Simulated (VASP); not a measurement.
## RaF2: relaxation of shape and atoms at fixed volume with PBE

The system is RaF2.

```xyz
3
Lattice="-1.8745 1.8745 4.5878 1.8745 -1.8745 4.5878 1.8745 1.8745 -4.5878" Properties=species:S:1:pos:R:3 pbc="T T T"
Ra    0.0000    0.0000    0.0000
F     0.0000    0.0000    3.0766
F     0.0000    0.0000    6.0991
```

```yaml
Program: VASP 6.6.1
Task: relaxation of shape and atoms at fixed volume
Functional: PBE
Potentials_or_basis: VASP PAW PBE potentials, release 64 (Ra_sv, F)
Cutoff: 600 eV
k_mesh: 8 × 8 × 8
Occupations: gaussian, width 0.05 eV
Spin: no spin polarisation
Dipole_correction: no
Further_INCAR_settings: ALGO = Normal; EDIFF = 1e-07; IBRION = 2; EDIFFG = -0.04; NSW = 60; ISIF = 4
```

The energy gained by relaxing is 134.2 meV/atom, the ionic steps are 6 and the pressure after relaxing is -5.0 GPa. The largest force after relaxing is 0.023 eV/Å and the band gap on the k mesh is 4.56 eV.

Forces on the atoms (eV/Å):
```
Ra   0.000  0.000  0.000
F    0.000  0.000 -0.023
F    0.000  0.000  0.023
```

Stress tensor (GPa, compression positive):
```
-4.94  0.00  0.00
 0.00 -4.94  0.00
 0.00  0.00 -5.02
```

Step by step:
```
step  energy change (eV)  largest force (eV/Å)  pressure (GPa)  volume (Å³)
   1              0.0000                0.9892           -6.45        64.48
   2             -0.3178                0.3454           -6.04        64.48
   3             -0.3934                0.1739           -5.25        64.48
   4             -0.3933                0.1476           -5.31        64.48
   5             -0.3968                0.1191           -5.25        64.48
   6             -0.4026                0.0234           -4.97        64.48
```

Final structure:
```
CELL_PARAMETERS angstrom
-1.99172 1.99172 4.06357
1.99172 -1.99172 4.06357
1.99172 1.99172 -4.06357
ATOMIC_POSITIONS crystal
Ra 0.00000 0.00000 0.00000
F 0.34020 0.34020 0.00000
F 0.65980 0.65980 0.00000
```

Levels at points of the mesh, in eV from the valence-band top:
```
           k point  band 9  band 10  band 11  band 12  band 13  band 14  band 15  band 16
(0.00, 0.00, 0.00)   -1.40    -0.86    -0.86     0.00     4.56     5.24     9.21     9.28
(0.50, 0.00, 0.00)   -1.31    -0.99    -0.98    -0.67     6.08     6.68     9.36     9.78
(0.50, 0.50, 0.00)   -1.31    -0.77    -0.71    -0.22     7.16     7.76     8.69    10.83
(0.50, 0.50, 0.50)   -1.21    -0.68    -0.68    -0.47     4.68     5.87     8.97    10.34
```

It took 4.4 min on 1 thread of Intel(R) Xeon(R) 6975P-C (Granite Rapids), on a shared host, peak memory 0.33 GiB.

Caveat: spin-orbit coupling is left out, which moves the levels of the heavy elements. A k mesh can miss the band edges.
